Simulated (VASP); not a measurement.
Runs of VASP 6.6.1 on AcAs. The structure is that of space group P6_3/mmc (No. 194), or close to it. The cells are those of the table. 

```tsv
task	cell	k mesh	cutoff (eV)	gap on the mesh (eV)	pressure (GPa)
relaxation of shape and atoms at fixed volume	relaxed from a = 4.377, b = 4.377, c = 7.620 Å, angles 90.0, 90.0, 120.0°, 4 atoms	8 × 8 × 4	600	none	0.1
single point	a = 4.894, b = 4.894, c = 6.821 Å, angles 90.0, 90.0, 120.0°, 4 atoms	4 × 4 × 4	520	(a)	-6.2
single point	a = 4.370, b = 4.370, c = 7.644 Å, angles 90.0, 90.0, 120.0°, 4 atoms	8 × 8 × 4	520	none	0.1
single point	a = 4.403, b = 4.403, c = 7.685 Å, angles 90.0, 90.0, 120.0°, 4 atoms	8 × 8 × 4	520	none	-1.1
relaxation of shape and atoms at fixed volume	relaxed from a = 4.400, b = 4.400, c = 7.696 Å, angles 90.0, 90.0, 120.0°, 4 atoms	8 × 8 × 4	600	none	-1.1
single point	a = 4.371, b = 4.371, c = 7.645 Å, angles 90.0, 90.0, 120.0°, 4 atoms	8 × 8 × 4	520	none	0.1
```

Alike in all rows: level PBEsol; potentials or basis VASP PAW PBE potentials, release 64 (Ac, As); no spin polarisation; smearing gaussian 0.05 eV.

Problem. Fill in the values left out.

Solution. (a) 0.25.

Caveats: the PAW data sets were made with another functional, which shifts forces and pressure a little; spin-orbit coupling is left out, which moves the levels of the heavy elements; the stress differs along the axes, from -8 to -2 GPa (at least some runs).

A k mesh can miss the band edges, and the runs leave out spin-orbit coupling on Ac, As.

A gap of «none» marks levels without a gap at the run's occupations.

Wall times with 4 atoms in the input: PBEsol single point (4 runs), 24 to 46 s each; PBEsol cell relaxation (2 runs), 58 to 82 s each. They ran on one MPI rank of Intel Xeon 6975P-C (Granite Rapids). Launch command: `mpirun -np 1 vasp_std > vasp.out`. The times give a sense of scale, and aren't a controlled comparison. The hosts were shared with other jobs.
